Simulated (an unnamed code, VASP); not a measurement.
One calculation of CdS, two programs

```
Cd S
1.0
     4.09391    0.00000    0.00000
    -2.04696    3.54543    0.00000
     0.00000    0.00000    6.64595
Cd S
2 2
Cartesian
  2.0470 1.1818 3.3230
  0.0000 2.3636 0.0000
  2.0470 1.1818 5.8152
  0.0000 2.3636 2.4922
```

Change from the starting cell: volume scaled by 0.96.

Alike in both runs: task single point; functional b88 exchange, pbe correlation; k mesh 7 × 7 × 4; occupations tetrahedron; collinear spin.

```csv
,VASP,unnamed code
version,VASP 6.6.1,unnamed code
potentials or method,"VASP PAW PBE potentials, release 64 (Cd, S), cutoff 500 eV","all-electron LAPW, non-relativistic"
```

```csv
,VASP,unnamed code,unnamed code less VASP
gap on the k mesh at the Fermi level (eV),1.30,1.79,+0.495
least direct gap on the mesh (eV),1.30,1.79,+0.495
pressure (GPa),5.2,7.2,+2.03
"traceless stress, the component that is largest in VASP (GPa)",0.53,0.48,-0.049
rms of the force components (eV/Å),0.045,0.054,+0.0096
net moment per atom (μB),0.00,0.00,0.000
```

VASP's potentials were made for PBE, not for b88 exchange, pbe correlation. Atom by atom the forces differ by 0.010 eV/Å (rms over components). One of these differences is far larger than is usual between the two programs; its cause wasn't traced. The unnamed code ran all-electron here, and VASP with PAW potentials.

How long it took:

- unnamed code: 77 s of wall time on 2 threads of an Arm Neoverse V2, started by `dft run input.yaml --threads 2 --pin off --max-ram 6144MiB --backend cpu --events-out ev --progress --plain --runs-dir out`.

Each time is that of a single run on a host shared with other jobs, which can slow it. A time includes anything else that the run computed. The unnamed code was a development build. These times show the scale of the cost.
